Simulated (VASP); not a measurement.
Crystal: Cd3CuO.

```
Cd Cu O
1.0
     3.32000    0.00000    0.00000
     0.00000    3.32000    0.00000
     0.00000    0.00000    8.10000
Cd Cu O
3 1 1
Direct
  0.50000 0.50000 0.71500
  0.50000 0.50000 0.28500
  0.00000 0.00000 0.00000
  0.00000 0.00000 0.50000
  0.50000 0.50000 0.00000
```

| Item | Value |
| --- | --- |
| Program | VASP 6.6.1 |
| Task | relaxation of cell and atoms |
| Functional | PBE |
| Potentials or basis | VASP PAW PBE potentials, release 64 (Cd, Cu, O) |
| Cutoff | 600 eV |
| k mesh | 5 × 5 × 2 |
| Occupations | gaussian, width 0.2 eV |
| Spin | collinear spin |
| Starting moments | [0.0, 0.0, 0.0, 1.0, 0.0] μB |

At the start: pressure -0.6 GPa; volume 17.86 Å³/atom.

**Question.** Where does the relaxation end?

**Answer.** Over 7 steps the energy falls by 62.0 meV/atom and the volume is 17.54 Å³/atom (-1.8 %); space group P4/mmm (No. 123, to 0.1 Å) before and after; moment 0.00 μB per cell.

The path:
```csv
step,energy change (eV),largest force (eV/Å),pressure (GPa),volume (Å³)
1,0.0000,1.4599,-0.56,89.28
2,-0.1752,0.9393,-0.59,88.48
3,-0.3023,0.1450,0.58,87.09
4,-0.3035,0.0667,0.77,86.94
5,-0.3080,0.0230,-0.64,88.36
6,-0.3085,0.0338,-0.35,88.01
7,-0.3102,0.0005,-0.17,87.68
```

Final structure:
```
Cd Cu O
1.0
     3.28576    0.00000    0.00000
     0.00000    3.28576    0.00000
     0.00000    0.00000    8.12161
Cd Cu O
3 1 1
Direct
  0.50000 0.50000 0.68840
  0.50000 0.50000 0.31160
  0.00000 0.00000 0.00000
  0.00000 0.00000 0.50000
  0.50000 0.50000 0.00000
```

Caveat: the k points lie up to 0.39 Å⁻¹ apart in the final cell.

Time and hardware: the PBE cell relaxation behind this (5 atoms in its input) needed 15 min of wall time on one MPI rank of Intel Xeon 8259CL. Command: `mpirun -np 1 vasp_std > vasp.out`. The host was shared with other jobs, which can slow a run.
